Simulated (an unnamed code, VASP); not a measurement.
# GaCuSe2: VASP beside the unnamed code

File INCAR:

```
PREC = Accurate
ENCUT = 520
EDIFF = 1E-6
ISMEAR = -1
SIGMA = 0.02
LREAL = F
LASPH = T
NELM = 100
ALGO = Normal
ISIF = 2
LWAVE = F
LCHARG = F
GGA = PE
NBANDS = 26
```

File KPOINTS:

```
Automatic mesh
0
Gamma
  6 6 4
```

Contents of POSCAR:

```
GaCuSe2
1.0
    3.7295715113      0.0000000000      0.0000000000
    0.0000000000      3.7295715113      0.0000000000
    0.0000000000      0.0000000000      5.2545561345
Cu Se Ga
1 2 1
Direct
    0.0000000000      0.0000000000      0.0000000000
    0.0000000000      0.0000000000      0.5000000000
    0.5000000000      0.5000000000      0.0000000000
    0.5000000000      0.5000000000      0.5000000000
```

Input for the unnamed code:

```yaml
crystal:
  lattice:
    - [3.7295715113, 0.0, 0.0]
    - [0.0, 3.7295715113, 0.0]
    - [0.0, 0.0, 5.2545561345]
  atoms:
    - { symbol: Cu, position: [0.0, 0.0, 0.0] }
    - { symbol: Se, position: [0.0, 0.0, 0.5] }
    - { symbol: Ga, position: [0.5, 0.5, 0.5] }
    - { symbol: Se, position: [0.5, 0.5, 0.0] }
kpoints:
  mp_grid: { grid: [6, 6, 4] }
hamiltonian:
  xc: pbe
scf:
  occupations: { method: fermi_dirac, width: 0.02 }
  n_extra_bands: 5
output:
  forces: true
  stress: true
  eigenvalues: true
basis:
  xc_grid: 3
```

Alike in both runs: task single point; functional PBE; k mesh 6 × 6 × 4; occupations fermi-dirac, width 0.02 eV; no spin polarisation.

|  | VASP | unnamed code |
| --- | --- | --- |
| version | VASP 6.6.1 | unnamed code |
| potentials or method | VASP PAW PBE potentials, release 64 (Cu, Se, Ga_d) | plane waves |
| plane-wave cutoff (eV) | 520 | 420 |
| valence electrons in the cell | 36 | 64 |

|  | VASP | unnamed code | unnamed code less VASP |
| --- | --- | --- | --- |
| pressure (GPa) | 2.4 | 2.2 | -0.23 |

VASP's potentials hold 36 valence electrons a cell and the unnamed code's 64, so a difference there can come from the potentials and not from the codes.

Run times:

- unnamed code: 2.2 s of wall time on 4 threads of an Arm Neoverse N1, started by `dft run input.yaml --threads 4 --pin off --max-ram 3686MiB --backend cpu --events-out ev --progress --plain --runs-dir out`.

Each time is that of a single run on a shared host, so it is rough. A time includes anything else that the run computed. The unnamed code was a development build. These times show the scale of the cost.
